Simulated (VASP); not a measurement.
A run of VASP 6.6.1 is set up as follows.

POSCAR

```
HfO2
1.0
    0.0000000000      2.4280150265      2.5705650798
    2.4280150265      0.0000000000      2.5705650798
    2.4280150265      2.4280150265      0.0000000000
Hf O
1 2
Direct
    0.0000000000      0.0000000000      0.0000000000
    0.2500000000      0.2500000000      0.2500000000
    0.7500000000      0.7500000000      0.7500000000
```

The input INCAR.step1:

```
SYSTEM = HfO2
PREC = Accurate
ENCUT = 500
EDIFF = 1E-8
ISMEAR = 0
SIGMA = 0.01
LREAL = .False.
LASPH = .True.
NELM = 80
ALGO = Normal
LWAVE = .True.
LCHARG = .False.
GGA = PE
```

INCAR.step2

```
SYSTEM = HfO2
PREC = Accurate
ENCUT = 500
EDIFF = 1E-8
ISMEAR = 0
SIGMA = 0.01
LREAL = .False.
LASPH = .True.
NELM = 1
ALGO = Exact
LWAVE = .True.
LCHARG = .False.
GGA = PE
NBANDS = 138
LOPTICS = .True.
ISTART = 1
```

Contents of INCAR.step3:

```
SYSTEM = HfO2
PREC = Accurate
ENCUT = 500
EDIFF = 1E-8
ISMEAR = 0
SIGMA = 0.01
LREAL = .False.
LASPH = .True.
ALGO = EVGW0
LWAVE = .False.
LCHARG = .False.
GGA = PE
NELMGW = 1
NBANDS = 138
ENCUTGW = 150.0
NOMEGA = 96
PRECFOCK = Fast
ISTART = 1
NBANDSGW = 20
OMEGAMAX = 20
```

Contents of KPOINTS:

```
Automatic mesh
0
Gamma
  6 6 6
  0 0 0
```

Potentials or basis: VASP PAW PBE potentials, release 64 (Hf_sv_GW, O_GW).

Run with:

```console
$ cat potpaw_PBE.64/Hf_sv_GW/POTCAR potpaw_PBE.64/O_GW/POTCAR > POTCAR
$ cp INCAR.step1 INCAR
$ mpirun -np 1 vasp_std > vasp.out
$ cp INCAR.step2 INCAR
$ mpirun -np 1 vasp_std > vasp.out
$ cp INCAR.step3 INCAR
$ mpirun -np 1 vasp_std > vasp.out
```

Problem. Estimate the quasiparticle gap.

Solution. 4.65 eV.

Problem. Predict the least direct quasiparticle gap.

Solution. 4.84 eV.

Problem. What does it give for the band gap of the starting levels on the mesh?

Solution. 3.28 eV.

Problem. Estimate the least direct gap of the starting levels on the mesh.

Solution. 3.57 eV.

Caveat: the k points lie up to 0.37 Å⁻¹ apart; bands, screening cutoff and mesh are small and nothing is extrapolated, so the quasiparticle values aren't converged; spin-orbit coupling is left out, which moves the levels of the heavy elements.

Time and hardware: the VASP run behind this (3 atoms in its input) took 33 min on one MPI rank of Intel Xeon 6975P-C (Granite Rapids). The host was shared with other jobs, which can slow a run.
